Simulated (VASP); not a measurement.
A run of VASP 6.6.1:

File INCAR:

```
  PREC = Accurate
  ENCUT = 520
  EDIFF = 1E-6
  ISMEAR = -1
  SIGMA = 0.1
  LREAL = False
  LASPH = True
  NELM = 120
  ALGO = Normal
  ISIF = 2
  LWAVE = False
  LCHARG = False
  LDIPOL = True
  IDIPOL = 3
  DIPOL = 0.5 0.5 0.500
  GGA = CA
  NBANDS = 13
  EFIELD = -0.1
  GGA_COMPAT = False
  NELMDL = -8
```

Contents of KPOINTS:

```
regular mesh
0
Gamma
  13 13 1
```

POSCAR

```
Mg
1.0
    3.1367078614      0.0000000000      0.0000000000
   -1.5683539307      2.7164686922      0.0000000000
    0.0000000000      0.0000000000     26.1581000000
Mg
5
Direct
    0.0000000000      0.0000000000      0.3031118965
    0.3333333333      0.6666666667      0.4018737040
    0.0000000000      0.0000000000      0.4999999965
    0.3333333333      0.6666666667      0.5981263017
    0.0000000000      0.0000000000      0.6968881011
```

Potentials or basis: VASP PAW LDA potentials, release 64 (Mg).

Command:

```sh
$ cat potpaw_LDA.64/Mg/POTCAR > POTCAR
$ mpirun -np 1 vasp_std > vasp.out
```

Hardware: 1 thread of Intel Xeon 8481C (shared host).

Question: Estimate the wall time of this run.

Answer: Wall time 2.7 min on 1 thread of Intel Xeon 8481C, on a shared host, peak memory 0.27 GiB. Counts: scf iterations 25, k points 21.
